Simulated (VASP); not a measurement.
# NiO (Fm-3m) in VASP: further runs

Aim: see how the results for NiO move with the level of theory and the settings. Levels: r2SCAN, PBEsol. Tasks: electric field gradients.

Everything below comes from runs of VASP 6.6.1. Logs are shortened: lines on timing, memory, paths and dates and some standing lists are left out, and cuts for length are marked.

## 1. The cell of the first run

It takes space group Fm-3m (No. 225, cubic). Conventional cell: a = 4.190 Å, b = 4.190 Å, c = 4.190 Å, α = 90.00°, β = 90.00°, γ = 90.00°. Ni (site symmetry m-3m) has 6 O at 2.10 Å within 2.8 Å. O (site symmetry m-3m) has 6 Ni at 2.10 Å within 2.8 Å.

## 2. Electric field gradients, r2SCAN, collinear spin, ferromagnetic start

POSCAR reads:

```
NiO
1.0
    0.0000000000      2.0950300000      2.0950300000
    2.0950300000      0.0000000000      2.0950300000
    2.0950300000      2.0950300000      0.0000000000
Ni O
1 1
Direct
    0.0000000000      0.0000000000      0.0000000000
    0.5000000000      0.5000000000      0.5000000000
```

INCAR.step1 reads:

```
SYSTEM = NiO
  ALGO = Normal
  EDIFF = 1E-4
  ENCUT = 520
  GGA = PE
  ISMEAR = -1
  ISPIN = 2
  LASPH = .True.
  LCHARG = .False.
  LMAXMIX = 4
  LREAL = .False.
  LWAVE = .True.
  MAGMOM = 2 0
  NBANDS = 19
  NELM = 150
  PREC = Accurate
  SIGMA = 0.05
```

INCAR.step2 reads:

```
SYSTEM = NiO
  ALGO = Normal
  EDIFF = 1E-8
  ENCUT = 520
  ISIF = 2
  ISMEAR = -1
  ISPIN = 2
  ISTART = 1
  LASPH = .True.
  LCHARG = .False.
  LEFG = .True.
  LMAXMIX = 4
  LMIXTAU = .True.
  LORBIT = 11
  LREAL = .False.
  LWAVE = .False.
  MAGMOM = 2 0
  METAGGA = R2SCAN
  NBANDS = 19
  NELM = 150
  PREC = Accurate
  SIGMA = 0.05
```

KPOINTS reads:

```
k-points
0
Gamma
  19 19 19
  0 0 0
```

Potentials or basis: VASP PAW PBE potentials, release 64 (Ni, O).

Launch:

```
cat potpaw_PBE.64/Ni/POTCAR potpaw_PBE.64/O/POTCAR > POTCAR
cp INCAR.step1 INCAR
mpirun -np 1 vasp_std > vasp.out
cp INCAR.step2 INCAR
mpirun -np 1 vasp_std > vasp.out
```

OUTCAR:

```text
SYSTEM = NiO
   EDIFF = 1E-8
   ENCUT = 520
   ISIF = 2
   ISMEAR = -1
   ISPIN = 2
   ISTART = 1
   LASPH = .True.
   LORBIT = 11
   LREAL = .False.
   METAGGA = R2SCAN
   NELM = 150
   PREC = Accurate

 ion  position               nearest neighbor table
   1  0.000  0.000  0.000-   2 2.10   2 2.10   2 2.10   2 2.10   2 2.10   2 2.10
   2  0.500  0.500  0.500-   1 2.10   1 2.10   1 2.10   1 2.10   1 2.10   1 2.10

  LATTYP: Found a face centered cubic cell.
 ALAT       =     4.1900600000

  Lattice vectors:

 A1 = (   0.0000000000,   2.0950300000,   2.0950300000)
 A2 = (   2.0950300000,   0.0000000000,   2.0950300000)
 A3 = (   2.0950300000,   2.0950300000,   0.0000000000)

Analysis of symmetry for initial positions (statically):
=====================================================================
 Subroutine PRICEL returns:
 Original cell was already a primitive cell.

 Routine SETGRP: Setting up the symmetry group for a
 face centered cubic supercell.

 Subroutine GETGRP returns: Found 48 space group operations
 (whereof 48 operations were pure point group operations)
 out of a pool of 48 trial point group operations.

The static configuration has the point symmetry O_h .

Analysis of symmetry for dynamics (positions and initial velocities):
=====================================================================
 Subroutine PRICEL returns:
 Original cell was already a primitive cell.

 Routine SETGRP: Setting up the symmetry group for a
 face centered cubic supercell.

 Subroutine GETGRP returns: Found 48 space group operations
 (whereof 48 operations were pure point group operations)
 out of a pool of 48 trial point group operations.

The dynamic configuration has the point symmetry O_h .

Analysis of structural, dynamic, and magnetic symmetry:
=====================================================================
 Subroutine PRICEL returns:
 Original cell was already a primitive cell.

 Routine SETGRP: Setting up the symmetry group for a
 face centered cubic supercell.

 Subroutine GETGRP returns: Found 48 space group operations
 (whereof 48 operations were pure point group operations)
 out of a pool of 48 trial point group operations.

The overall configuration has the point symmetry O_h .

 Subroutine INISYM returns: Found 48 space group operations
 (whereof 48 operations are pure point group operations),
 and found     1 'primitive' translations

----------------------------------------------------------------------------------------

                                     Primitive cell

  volume of cell :      18.3908

  direct lattice vectors                    reciprocal lattice vectors
     0.000000000  2.095030000  2.095030000    -0.238660067  0.238660067  0.238660067
     2.095030000  0.000000000  2.095030000     0.238660067 -0.238660067  0.238660067
     2.095030000  2.095030000  0.000000000     0.238660067  0.238660067 -0.238660067

  length of vectors
     2.962819840  2.962819840  2.962819840     0.413371362  0.413371362  0.413371362

  position of ions in fractional coordinates (direct lattice)
     0.000000000  0.000000000  0.000000000
     0.500000000  0.500000000  0.500000000

  ion indices of the primitive-cell ions
   primitive index   ion index
                 1           1
                 2           2

----------------------------------------------------------------------------------------

 KPOINTS: k-points

Automatic generation of k-mesh.
 Grid dimensions read from file:
 generate k-points for:   19   19   19

 Generating k-lattice:

  Cartesian coordinates                     Fractional coordinates (reciprocal lattice)
    -0.012561056  0.012561056  0.012561056     0.052631579  0.000000000  0.000000000
     0.012561056 -0.012561056  0.012561056     0.000000000  0.052631579  0.000000000
[... 60 lines left out ...]
   EDIFFG = 0.1E-06   stopping-criterion for IOM
   NSW    =      0    number of steps for IOM
   IBRION =     -1    ionic relax: 0-MD 1-quasi-New 2-CG
   NFREE  =      0    steps in history (QN), initial steepest desc. (CG)
   ISIF   =      2    stress and relaxation
   ISYM   =      2    0-nonsym 1-usesym 2-fastsym
   POTIM  = 0.5000    time-step for ionic-motion
   TEBEG  =    0.0;   TEEND  =   0.0 temperature during run
   PSTRESS=    0.0 pullay stress
   NELECT =      16.0000    total number of electrons
   NUPDOWN=      -1.0000    fix difference up-down
   EMIN   =  10.00;   EMAX   =-10.00  energy-range for DOS
   EFERMI =   0.00;   METHOD = LEGACY
   ISMEAR =    -1;   SIGMA  =   0.05  broadening in eV -4-tet -1-fermi 0-gaus
   EFERMI_NEDOS =   21; number of points for ismear=-14 and -15
   IALGO  =     38    algorithm
   IMIX   =      4    mixing-type and parameters
     AMIX     =   0.40;   BMIX     =  1.00
     AMIX_MAG =   1.60;   BMIX_MAG =  1.00
  volume/ion in A,a.u.               =       9.20        62.05
  Fermi-wavevector in a.u.,A,eV,Ry     =   1.562840  2.953340 33.231816  2.442470
  Thomas-Fermi vector in A             =   2.665699
   LORBIT       =     11    0 simple, 1 ext, 2 COOP (PROOUT), +10 PAW based schemes
   METAGGA = R2SCAN    functional components
   LHFCALC =     F    Hartree Fock is set to
   AEXX    =    0.0000 exact exchange contribution
   IVDW    =     0    specifies the selected vdW correction
   LEPSILON=     F    determine dielectric tensor
   LRPA    =     F    only Hartree local field effects (RPA)
 spin polarized calculation
  energy-cutoff  :      520.00
  volume of cell :       18.39
 maximum number of plane-waves:       531
 NGX is ok and might be reduce to    24

 number of electron      16.0000008 magnetization       1.9999929

 Free energy of the ion-electron system (eV)
  ---------------------------------------------------
  ext. energy  EPLUGINS =         0.00000000
  ---------------------------------------------------
  free energy    TOTEN  =       -20.11094859 eV

  energy without entropy =      -20.11094556  energy(sigma->0) =      -20.11094707

 E-fermi :   7.7766     XC(G=0): -13.3460

 val. band max:        7.3540334444   @ k =   0.4737   0.0000   0.0000
 cond. band min:       8.1104847033   @ k =   0.0000   0.0000   0.0000
 fundamental gap:      0.7564512588
 Fermi energy:         7.7766275488

 spin component 1

 k-point     1 :       0.0000    0.0000    0.0000
  band No.  band energies     occupation
      1     -13.6224      1.00000
      2       3.4029      1.00000
      3       3.4029      1.00000
      4       4.2960      1.00000
      5       4.2961      1.00000
      6       4.2961      1.00000
[... 517 lines left out ...]
     18      39.0945      0.00000
     19      40.1950      0.00000

 [... further k-points ...]

 spin component 2

 k-point     1 :       0.0000    0.0000    0.0000
  band No.  band energies     occupation
      1     -13.0907      1.00000
      2       5.1810      1.00000
      3       5.1813      1.00000
      4       5.1814      1.00000
      5       5.3057      1.00000
      6       5.3057      1.00000
[... 517 lines left out ...]
     18      39.9239      0.00000
     19      41.1578      0.00000

 [... further k-points ...]

------------------------ aborting loop because EDIFF is reached ----------------------------------------

  FORCE on cell =-STRESS in cart. coord.  units (eV):
  Direction    XX          YY          ZZ          XY          YZ          ZX
  --------------------------------------------------------------------------------------
  -------------------------------------------------------------------------------------
  Total       -0.0167804     -0.0167804     -0.0167804      0.0000000      0.0000000     -0.0000000
  in kB       -1.4618782     -1.4618782     -1.4618782      0.0000000      0.0000000     -0.0000000
  external PRESSURE =      -1.4618782 kB  Pullay stress =       0.0000000 kB

 VOLUME and BASIS-vectors are now :
 -----------------------------------------------------------------------------
  energy-cutoff  :      520.00
  volume of cell :       18.39
      direct lattice vectors                 reciprocal lattice vectors
     0.000000000  2.095030000  2.095030000    -0.238660067  0.238660067  0.238660067
     2.095030000  0.000000000  2.095030000     0.238660067 -0.238660067  0.238660067
     2.095030000  2.095030000  0.000000000     0.238660067  0.238660067 -0.238660067

 POSITION                                       TOTAL-FORCE (eV/Angst)
 -----------------------------------------------------------------------------------
      0.00000      0.00000      0.00000        -0.000000     -0.000000     -0.000000
      2.09503      2.09503      2.09503         0.000000      0.000000      0.000000
 -----------------------------------------------------------------------------------
    total drift:                                0.000000     -0.000000     -0.000000

  FREE ENERGIE OF THE ION-ELECTRON SYSTEM (eV)
  ---------------------------------------------------
  free  energy   TOTEN  =       -20.1109485853 eV

  energy  without entropy=      -20.1109455634  energy(sigma->0) =      -20.11094707

 Electric field gradients (V/A^2)
---------------------------------------------------------------------
 ion       V_xx      V_yy      V_zz      V_xy      V_xz      V_yz
---------------------------------------------------------------------
   1       0.000     0.000     0.000    -0.002    -0.002    -0.002
   2       0.000     0.000     0.000    -0.002    -0.002    -0.002
---------------------------------------------------------------------

 Electric field gradients after diagonalization (V/A^2)
 (convention: |V_zz| > |V_xx| > |V_yy|)
----------------------------------------------------------------------
 ion       V_xx      V_yy      V_zz     asymmetry (V_yy - V_xx)/ V_zz
----------------------------------------------------------------------
   1       0.002     0.002    -0.005       0.000
   2       0.002     0.002    -0.004       0.000
----------------------------------------------------------------------

           NMR quadrupolar parameters

 Cq : quadrupolar parameter    Cq=e*Q*V_zz/h
 eta: asymmetry parameters     (V_yy - V_xx)/ V_zz
 Q  : nuclear electric quadrupole moment in mb (millibarn)
----------------------------------------------------------------------
 ion       Cq(MHz)       eta       Q (mb)
----------------------------------------------------------------------
   1      -0.000       0.000       1.000
   2      -0.000       0.000       1.000
----------------------------------------------------------------------

 total charge

# of ion       s       p       d       tot
------------------------------------------
    1        0.334   0.412   8.166   8.911
    2        1.555   3.490   0.000   5.045
--------------------------------------------------
tot          1.888   3.902   8.166  13.956

 magnetization (x)

# of ion       s       p       d       tot
------------------------------------------
    1        0.011   0.012   1.671   1.694
    2        0.028   0.248   0.000   0.275
--------------------------------------------------
tot          0.039   0.259   1.671   1.969
```

Wall time 3.6 min (1 thread of Intel Xeon 6975P-C (Granite Rapids), shared host); peak memory 0.24 GiB.

What came out:

```yaml
Free_energy: -20.1109 eV
Pressure: -0.1 GPa
Band_gap_on_the_k_mesh: 0.76 eV (least direct gap 1.64 eV)
Net_moment: 2.00 μB per cell
Site_moments: Ni +1.69; O +0.28 μB
Largest_electric_field_gradient_by_atom: under 0.05 V/Å² on every atom
Valence_electrons_inside_the_program's_atomic_spheres: Ni 8.91; O 5.04
```

Levels at points of the mesh, in eV from the valence-band top:
Spin up:
```
           k point  band 5  band 6  band 7  band 8  band 9  band 10  band 11  band 12  band 13  band 14
(0.00, 0.00, 0.00)   -3.06   -3.06   -2.73   -2.73   -2.73     2.16    18.81    19.63    19.63    19.63
```
Spin down:
| k point | band 3 | band 4 | band 5 | band 6 | band 7 | band 8 | band 9 | band 10 | band 11 | band 12 |
| --- | --- | --- | --- | --- | --- | --- | --- | --- | --- | --- |
| (0.00, 0.00, 0.00) | -2.17 | -2.17 | -2.05 | -2.05 | -2.05 | 0.76 | 0.76 | 2.72 | 18.90 | 19.96 |

Caveat: the PAW data sets were made with another functional, which shifts forces and pressure a little; an odd mesh through Γ misses points on the zone boundary, where band edges can lie; a cell with one magnetic atom can't hold antiferromagnetic order, which such compounds often take.

(Continued in part 2 of 2.)
